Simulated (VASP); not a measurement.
Wanted: the native input for a VASP 6.6.1 run.

```yaml
Task: single point
Functional: PBE
Dispersion: D3(BJ)
Potentials_or_basis: VASP PAW PBE potentials, release 64 (Ge_d, S)
Cutoff: 520 eV
k_mesh: 12 × 12 × 4
Occupations: gaussian, width 0.1 eV
Spin: no spin polarisation
Dipole_correction: no
Further_INCAR_settings: ALGO = Normal; EDIFF = 1e-06; NBANDS = 42
```

The structure of Ge3S4 lies in POSCAR:

```
Ge3S4
1.0
    3.5829696320      0.0000000000      0.0000000000
   -1.7914848160      3.1029427223      0.0000000000
    0.0000000000      0.0000000000     14.2516085047
Ge S
3 4
Direct
    0.6666666667      0.3333333333      0.2240495601
    0.0000000000      0.0000000000      0.5000000000
    0.3333333333      0.6666666667      0.7759504399
    0.3333333333      0.6666666667      0.9199748201
    0.6666666667      0.3333333333      0.0800251799
    0.0000000000      0.0000000000      0.3160925384
    0.0000000000      0.0000000000      0.6839074616
```

These files were run (other wordings do the same):

INCAR

```
SYSTEM = Ge3S4
  PREC = Accurate
  ENCUT = 520
  EDIFF = 1E-6
  ISMEAR = 0
  SIGMA = 0.1
  LREAL = .False.
  LASPH = .True.
  NELM = 80
  ALGO = Normal
  ISIF = 2
  LWAVE = .False.
  LCHARG = .False.
  GGA = PE
  IVDW = 12
  NBANDS = 42
```

KPOINTS

```
Automatic mesh
0
Gamma
  12 12 4
  0 0 0
```

Potentials or basis: VASP PAW PBE potentials, release 64 (Ge_d, S).

Launch:

```bash
$ cat potpaw_PBE.64/Ge_d/POTCAR potpaw_PBE.64/S/POTCAR > POTCAR
$ mpirun -np 1 vasp_std > vasp.out
```

It gave:

```json
{
  "Pressure": "-0.2 GPa",
  "Largest force": "0.105 eV/Å",
  "Band gap on the k mesh": "zero (bands 33 and 34 overlap by 1.68 eV)",
  "Dispersion energy per atom": "-0.303 eV"
}
```

It took 5.1 min on 1 thread of AMD EPYC 9R45 96-Core Processor (Zen 5) (shared host), peak memory 0.47 GiB.
